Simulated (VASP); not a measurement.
A run of VASP 6.6.1:

INCAR

```
ALGO = Normal ; EDIFF = 1E-6
ENCUT = 600 ; GGA = PE
GGA_COMPAT = False ; ISIF = 2
ISMEAR = 0 ; LASPH = True
LCHARG = False ; LREAL = False
LWAVE = False ; NBANDS = 26
NELM = 120 ; PREC = Accurate
SIGMA = 0.05
```

KPOINTS

```
k-points
0
Gamma
  12 12 4
```

File POSCAR:

```
SiC
1.0
    3.5581750395      0.0000000000      0.0000000000
   -1.7790875197      2.6795391090      0.0000000000
    0.0000000000      0.0000000000     10.8382127668
Si C
4 4
Direct
    0.6666666667      0.3333333333      0.9378436843
    0.3333333333      0.6666666667      0.4378436843
    0.0000000000      0.0000000000      0.6878989045
    0.0000000000      0.0000000000      0.1878989045
    0.6666666667      0.3333333333      0.7498087506
    0.3333333333      0.6666666667      0.2498087506
    0.0000000000      0.0000000000      0.5004476606
    0.0000000000      0.0000000000      0.0004476606
```

Potentials or basis: VASP PAW PBE potentials, release 64 (Si, C).

Command:

```console
$ cat potpaw_PBE.64/Si/POTCAR potpaw_PBE.64/C/POTCAR > POTCAR
$ mpirun -np 1 vasp_std > vasp.out
```

Hardware: 1 thread of Oxide Virtual Turin-like Processor, with other jobs on the host.

Question: How long does it take, and how much memory?

Answer: Wall time 8.5 min on 1 thread of Oxide Virtual Turin-like Processor, on a shared host, peak memory 0.43 GiB. Counts: scf iterations 14, k points 129.
